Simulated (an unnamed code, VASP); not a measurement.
One calculation of MgSe, two programs

The input INCAR:

```
SYSTEM = MgSe
  PREC = Accurate
  ENCUT = 520
  EDIFF = 1E-6
  ISMEAR = 0
  SIGMA = 0.02
  LREAL = .False.
  LASPH = .True.
  NELM = 120
  ALGO = Normal
  ISIF = 2
  LWAVE = .False.
  LCHARG = .True.
  LDIPOL = .True.
  IDIPOL = 3
  DIPOL = 0.5 0.5 0.500
  GGA = PE
  IVDW = 12
  LELF = .True.
  LVHAR = .True.
  LVACPOTAV = .True.
  NBANDS = 11
  GGA_COMPAT = .False.
  NELMDL = -8
```

Contents of KPOINTS:

```
regular mesh
0
Gamma
  6 6 1
  0 0 0
```

The input POSCAR:

```
MgSe
1.0
    3.9730000000      0.0000000000      0.0000000000
   -1.9865000000      3.4407189292      0.0000000000
    0.0000000000      0.0000000000     28.0000000000
Mg Se
1 1
Direct
    0.3333333333      0.6666666667      0.5178571429
    0.6666666667      0.3333333333      0.4821428571
```

Input for the unnamed code:

```yaml
crystal:
  lattice:
    - [3.973, 0.0, 0.0]
    - [-1.9865, 3.4407189292, 0.0]
    - [0.0, 0.0, 28.0]
  atoms:
    - { symbol: Mg, position: [0.3333333333, 0.6666666667, 0.5178571429] }
    - { symbol: Se, position: [0.6666666667, 0.3333333333, 0.4821428571] }
  periodic: [true, true, false]
basis:
  ecutwfc: 420
kpoints:
  mp_grid: { grid: [6, 6, 1] }
hamiltonian:
  xc: pbe
  dispersion: d3bj
scf:
  occupations: { method: gaussian, width: 0.02 }
output:
  forces: true
  stress: true
  eigenvalues: true
```

Alike in both runs: task single point; functional PBE; dispersion D3(BJ); k mesh 6 × 6 × 1; occupations gaussian, width 0.02 eV; no spin polarisation.

```csv
,VASP,unnamed code
version,VASP 6.6.1,unnamed code
potentials or method,"VASP PAW PBE potentials, release 64 (Mg, Se)","scalar-relativistic, plane waves, PAW"
plane-wave cutoff (eV),520,420
valence electrons in the cell,8,26
```

|  | VASP | unnamed code | unnamed code less VASP |
| --- | --- | --- | --- |
| gap on the k mesh at the Fermi level (eV) | 1.27 | 1.28 | +0.012 |
| least direct gap on the mesh (eV) | 1.27 | 1.28 | +0.012 |
| rms of the force components (eV/Å) | 0.603 | 0.595 | -0.0074 |

Atom by atom the forces differ by 0.007 eV/Å (rms over components). VASP's potentials hold 8 valence electrons a cell and the unnamed code's 26, so a difference there can come from the potentials and not from the codes.

How long it took:

- unnamed code: 4.1 s of wall time on 1 thread of an Arm Neoverse V1, started by `dft run input.yaml --threads 1 --pin off --max-ram 3072MiB --backend cpu --events-out ev --progress --plain --runs-dir out`.

Each time is that of a single run on a host shared with other jobs, which can slow it. A run may also have computed things that aren't shown. The unnamed code was a development build.
